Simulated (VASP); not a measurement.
# InSe (C2/m) in VASP: single point with r2SCAN

Aim: the single point of InSe with r2SCAN.

Program: VASP 6.6.1. These are calculated values, not measurements. Logs are shortened: lines on timing, memory, paths and dates and some standing lists are left out, and cuts for length are marked.

## 1. The cell of the first run

It takes space group C2/m (No. 12, monoclinic). The conventional cell has a = 11.759 Å, b = 4.110 Å, c = 4.698 Å, α = 90.00°, β = 110.33°, γ = 90.00°. Within 3.5 Å of In (site symmetry m) lie 3 Se at 2.68 to 2.69 Å and 1 In at 2.79 Å. Se (site symmetry m) has 5 In at 2.68 to 3.70 Å and 3 Se at 3.47 to 3.61 Å within 3.7 Å.

## 2. Single point, r2SCAN

POSCAR reads:

```
InSe
1.0
    5.8791298374     -2.0549041827      0.0681376885
    5.8791298374      2.0549041827      0.0681376885
   -1.6833233531      0.0000000000      4.3858890897
In Se
2 2
Direct
    0.1131987513      0.1131987513      0.9651310450
    0.8868012487      0.8868012487      0.0348689550
    0.3425800513      0.3425800513      0.3509438144
    0.6574199487      0.6574199487      0.6490561856
```

INCAR.step1 reads:

```
  PREC = Accurate
  ENCUT = 520
  ISMEAR = 0
  SIGMA = 0.01
  LREAL = F
  LASPH = T
  NELM = 100
  NBANDS = 27
  GGA = PE
  ALGO = Normal
  EDIFF = 1E-4
  LWAVE = T
  LCHARG = F
```

INCAR.step2 reads:

```
  PREC = Accurate
  ENCUT = 520
  EDIFF = 1E-6
  ISMEAR = 0
  SIGMA = 0.01
  LREAL = F
  LASPH = T
  NELM = 100
  ALGO = Normal
  ISIF = 2
  LWAVE = F
  LCHARG = F
  METAGGA = R2SCAN
  LMIXTAU = T
  NBANDS = 27
  ISTART = 1
```

KPOINTS reads:

```
regular mesh
0
Gamma
  6 6 6
```

Potentials or basis: VASP PAW PBE potentials, release 64 (In_d, Se).

On the command line:

```
> cat potpaw_PBE.64/In_d/POTCAR potpaw_PBE.64/Se/POTCAR > POTCAR
> cp INCAR.step1 INCAR
> mpirun -np 1 vasp_std > vasp.out
> cp INCAR.step2 INCAR
> mpirun -np 1 vasp_std > vasp.out
```

OUTCAR:

```text
PREC = Accurate
   ENCUT = 520
   EDIFF = 1E-6
   ISMEAR = 0
   LREAL = F
   LASPH = T
   NELM = 100
   ISIF = 2
   METAGGA = R2SCAN
   ISTART = 1

 ion  position               nearest neighbor table
   1  0.113  0.113  0.965-   3 2.68   4 2.69   4 2.69   2 2.79   2 3.73   2 3.73
   2  0.887  0.887  0.035-   4 2.68   3 2.69   3 2.69   1 2.79   1 3.73   1 3.73
   3  0.343  0.343  0.351-   1 2.68   2 2.69   2 2.69
   4  0.657  0.657  0.649-   2 2.68   1 2.69   1 2.69

  LATTYP: Found a base centered monoclinic cell.
 ALAT       =    11.7590493476
 B/A-ratio  =     0.3495017534
 C/A-ratio  =     0.3995075803
 COS(beta)  =    -0.3474758684

  Lattice vectors:

 A1 = (   5.8791298374,  -2.0549041827,   0.0681376885)
 A2 = (   5.8791298374,   2.0549041827,   0.0681376885)
 A3 = (  -1.6833233531,   0.0000000000,   4.3858890897)

Analysis of symmetry for initial positions (statically):
=====================================================================
 Subroutine PRICEL returns:
 Original cell was already a primitive cell.

 Routine SETGRP: Setting up the symmetry group for a
 base centered monoclinic supercell.

 Subroutine GETGRP returns: Found  4 space group operations
 (whereof  4 operations were pure point group operations)
 out of a pool of  4 trial point group operations.

The static configuration has the point symmetry C_2h.

Analysis of symmetry for dynamics (positions and initial velocities):
=====================================================================
 Subroutine PRICEL returns:
 Original cell was already a primitive cell.

 Routine SETGRP: Setting up the symmetry group for a
 base centered monoclinic supercell.

 Subroutine GETGRP returns: Found  4 space group operations
 (whereof  4 operations were pure point group operations)
 out of a pool of  4 trial point group operations.

The dynamic configuration has the point symmetry C_2h.

 Subroutine INISYM returns: Found  4 space group operations
 (whereof  4 operations are pure point group operations),
 and found     1 'primitive' translations

----------------------------------------------------------------------------------------

                                     Primitive cell

  volume of cell :     106.4437

  direct lattice vectors                    reciprocal lattice vectors
     5.879129837 -2.054904183  0.068137689     0.084669970 -0.243320348  0.032496704
     5.879129837  2.054904183  0.068137689     0.084669970  0.243320348  0.032496704
    -1.683323353  0.000000000  4.385889090    -0.002630808  0.000000000  0.226994226

  length of vectors
     6.228277578  6.228277578  4.697829352     0.259672546  0.259672546  0.227009471

  position of ions in fractional coordinates (direct lattice)
     0.113198751  0.113198751  0.965131045
     0.886801249  0.886801249  0.034868955
     0.342580051  0.342580051  0.350943814
     0.657419949  0.657419949  0.649056186

  ion indices of the primitive-cell ions
   primitive index   ion index
                 1           1
                 2           2
                 3           3
                 4           4

----------------------------------------------------------------------------------------

 KPOINTS: regular mesh

Automatic generation of k-mesh.
 Grid dimensions read from file:
 generate k-points for:    6    6    6

 Generating k-lattice:

  Cartesian coordinates                     Fractional coordinates (reciprocal lattice)
     0.014111662 -0.040553391  0.005416117     0.166666667  0.000000000  0.000000000
     0.014111662  0.040553391  0.005416117     0.000000000  0.166666667  0.000000000
    -0.000438468  0.000000000  0.037832371    -0.000000000 -0.000000000  0.166666667

  Length of vectors
     0.043278758  0.043278758  0.037834912

  Shift w.r.t. Gamma in fractional coordinates (k-lattice)
     0.000000000  0.000000000  0.000000000

 Subroutine IBZKPT returns following result:
 ===========================================

 Found     68 irreducible k-points:

 Following reciprocal coordinates:
            Coordinates               Weight
  0.000000  0.000000  0.000000      1.000000
  0.166667 -0.000000 -0.000000      4.000000
  0.333333  0.000000  0.000000      4.000000
  0.500000 -0.000000  0.000000      2.000000
  0.166667  0.166667 -0.000000      2.000000
  0.333333  0.166667  0.000000      4.000000
[... 16 lines left out ...]
 -0.333333  0.166667  0.166667      4.000000
 -0.166667  0.166667  0.166667      4.000000
 [... further k-points ...]
   k-points           NKPTS =     68   k-points in BZ     NKDIM =     68   number of bands    NBANDS=     27
   number of dos      NEDOS =    301   number of ions     NIONS =      4
   total plane-waves  NPLWV =  82944
   dimension x,y,z NGX =    48 NGY =   48 NGZ =   36
   dimension x,y,z NGXF=    96 NGYF=   96 NGZF=   72
   ions per type =               2   2
   NGX,Y,Z   is equivalent  to a cutoff of  12.81, 12.81, 12.74 a.u.
   NGXF,Y,Z  is equivalent  to a cutoff of  25.62, 25.62, 25.48 a.u.
 SYSTEM =  unknown system
   PREC   = accura    normal or accurate (medium, high low for compatibility)
   ISTART =      1    job   : 0-new  1-cont  2-samecut
   ICHARG =      0    charge: 1-file 2-atom 10-const
   ISPIN  =      1    spin polarized calculation?
   LNONCOLLINEAR =      F non collinear calculations
   LSORBIT =      F    spin-orbit coupling
   LASPH  =      T    aspherical Exc in radial PAW
   ENCUT  =  520.0 eV  38.22 Ry    6.18 a.u.  11.58 11.58  8.73*2*pi/ulx,y,z
   NELM   =    100;   NELMIN=  2; NELMDL=  0     # of ELM steps
   EDIFF  = 0.1E-05   stopping-criterion for ELM
   LREAL  =      F    real-space projection
   EDIFFG = 0.1E-04   stopping-criterion for IOM
   NSW    =      0    number of steps for IOM
   IBRION =     -1    ionic relax: 0-MD 1-quasi-New 2-CG
   NFREE  =      0    steps in history (QN), initial steepest desc. (CG)
   ISIF   =      2    stress and relaxation
   ISYM   =      2    0-nonsym 1-usesym 2-fastsym
   POTIM  = 0.5000    time-step for ionic-motion
   TEBEG  =    0.0;   TEEND  =   0.0 temperature during run
   PSTRESS=    0.0 pullay stress
   NELECT =      38.0000    total number of electrons
   NUPDOWN=      -1.0000    fix difference up-down
   EMIN   =  10.00;   EMAX   =-10.00  energy-range for DOS
   EFERMI =   0.00;   METHOD = LEGACY
   ISMEAR =     0;   SIGMA  =   0.01  broadening in eV -4-tet -1-fermi 0-gaus
   EFERMI_NEDOS =   21; number of points for ismear=-14 and -15
   IALGO  =     38    algorithm
   IMIX   =      4    mixing-type and parameters
     AMIX     =   0.40;   BMIX     =  1.00
     AMIX_MAG =   1.60;   BMIX_MAG =  1.00
  volume/ion in A,a.u.               =      26.61       179.58
  Fermi-wavevector in a.u.,A,eV,Ry     =   1.161349  2.194631 18.350607  1.348732
  Thomas-Fermi vector in A             =   2.297922
   LORBIT       =      0    0 simple, 1 ext, 2 COOP (PROOUT), +10 PAW based schemes
   METAGGA = R2SCAN    functional components
   LHFCALC =     F    Hartree Fock is set to
   AEXX    =    0.0000 exact exchange contribution
   IVDW    =     0    specifies the selected vdW correction
   LEPSILON=     F    determine dielectric tensor
   LRPA    =     F    only Hartree local field effects (RPA)
 non-spin polarized calculation
 Gauss-broadening in eV      SIGMA  =   0.01
  energy-cutoff  :      520.00
  volume of cell :      106.44
 maximum number of plane-waves:      2894
 NGX is ok and might be reduce to    48

 number of electron      38.0000004 magnetization

 Free energy of the ion-electron system (eV)
  ---------------------------------------------------
  ext. energy  EPLUGINS =         0.00000000
  ---------------------------------------------------
  free energy    TOTEN  =       -76.33308340 eV

  energy without entropy =      -76.33308340  energy(sigma->0) =      -76.33308340

 E-fermi :   4.5918     XC(G=0):  -9.9909

 val. band max:        4.4733587133   @ k =  -0.3333  -0.3333   0.3333
 cond. band min:       5.8239354482   @ k =   0.0000   0.0000   0.5000
 fundamental gap:      1.3505767349
 Fermi energy:         4.5918258445

 k-point     1 :       0.0000    0.0000    0.0000
  band No.  band energies     occupation
      1     -10.6529      2.00000
      2     -10.5268      2.00000
      3     -10.3163      2.00000
      4     -10.2914      2.00000
      5     -10.2544      2.00000
      6     -10.2477      2.00000
[... 19 lines left out ...]
     26      11.9300      0.00000
     27      13.7050      0.00000

 k-point     2 :       0.1667   -0.0000   -0.0000
  band No.  band energies     occupation
      1     -10.6450      2.00000
      2     -10.5222      2.00000
      3     -10.4058      2.00000
      4     -10.2811      2.00000
      5     -10.2713      2.00000
      6     -10.2279      2.00000
[... 19 lines left out ...]
     26      11.8395      0.00000
     27      13.7322      0.00000

 k-point     3 :       0.3333    0.0000    0.0000
  band No.  band energies     occupation
      1     -10.6352      2.00000
      2     -10.5485      2.00000
      3     -10.4626      2.00000
      4     -10.3229      2.00000
      5     -10.2502      2.00000
      6     -10.2392      2.00000
[... 19 lines left out ...]
     26      12.5661      0.00000
     27      12.9262      0.00000

 k-point     4 :       0.5000   -0.0000    0.0000
  band No.  band energies     occupation
      1     -10.6395      2.00000
      2     -10.5725      2.00000
      3     -10.4516      2.00000
      4     -10.3475      2.00000
      5     -10.2518      2.00000
      6     -10.2421      2.00000
[... 19 lines left out ...]
     26      12.1535      0.00000
     27      13.8049      0.00000
[... 516 lines left out ...]
      4     -10.3484      2.00000
      5     -10.2687      2.00000
      6     -10.2343      2.00000
[... 19 lines left out ...]
     26      11.0660      0.00000
     27      12.5047      0.00000

 k-point    23 :      -0.3333    0.1667    0.1667
  band No.  band energies     occupation
      1     -10.6436      2.00000
      2     -10.5862      2.00000
      3     -10.4770      2.00000
      4     -10.3292      2.00000
      5     -10.2564      2.00000
      6     -10.2313      2.00000
[... 19 lines left out ...]
     26      11.4592      0.00000
     27      13.5876      0.00000

 k-point    24 :      -0.1667    0.1667    0.1667
  band No.  band energies     occupation
      1     -10.6360      2.00000
      2     -10.5683      2.00000
      3     -10.4842      2.00000
      4     -10.3072      2.00000
      5     -10.2457      2.00000
      6     -10.2274      2.00000
[... 19 lines left out ...]
     26      12.6302      0.00000
     27      12.9848      0.00000

 [... further k-points ...]

------------------------ aborting loop because EDIFF is reached ----------------------------------------

  FORCE on cell =-STRESS in cart. coord.  units (eV):
  Direction    XX          YY          ZZ          XY          YZ          ZX
  --------------------------------------------------------------------------------------
  -------------------------------------------------------------------------------------
  Total        0.5880480      0.6301491      0.6453159      0.0000000      0.0000000     -0.0071903
  in kB        8.8512291      9.4849294      9.7132176      0.0000000      0.0000000     -0.1082281
  external PRESSURE =       9.3497920 kB  Pullay stress =       0.0000000 kB

 VOLUME and BASIS-vectors are now :
 -----------------------------------------------------------------------------
  energy-cutoff  :      520.00
  volume of cell :      106.44
      direct lattice vectors                 reciprocal lattice vectors
     5.879129837 -2.054904183  0.068137689     0.084669970 -0.243320348  0.032496704
     5.879129837  2.054904183  0.068137689     0.084669970  0.243320348  0.032496704
    -1.683323353  0.000000000  4.385889090    -0.002630808  0.000000000  0.226994226

 POSITION                                       TOTAL-FORCE (eV/Angst)
 -----------------------------------------------------------------------------------
     -0.29361      0.00000      4.24838        -0.001185      0.000000     -0.003082
     10.36854      0.00000      0.27378         0.001185      0.000000      0.003082
      3.43739      0.00000      1.58589         0.003885      0.000000     -0.014526
      6.63754      0.00000      2.93628        -0.003885      0.000000      0.014526
 -----------------------------------------------------------------------------------
    total drift:                               -0.000000     -0.000000     -0.000000

  FREE ENERGIE OF THE ION-ELECTRON SYSTEM (eV)
  ---------------------------------------------------
  free  energy   TOTEN  =       -76.3330833997 eV

  energy  without entropy=      -76.3330833997  energy(sigma->0) =      -76.33308340
```

Wall time 7.2 min (1 thread of Intel Xeon Platinum 8488C (Sapphire Rapids), shared host); peak memory 0.41 GiB.

What came out:

```yaml
Free_energy: -76.3331 eV
Pressure: 0.9 GPa
Largest_force: 0.015 eV/Å
Band_gap_on_the_k_mesh: 1.35 eV (least direct gap 1.61 eV)
```

Forces in eV/Å, atoms in the order of the input:
```
In  -0.001  0.000 -0.003
In   0.001  0.000  0.003
Se   0.004  0.000 -0.015
Se  -0.004  0.000  0.015
```

Caveat: the PAW data sets were made with another functional, which shifts forces and pressure a little; spin-orbit coupling is left out, which moves the levels of the heavy elements.
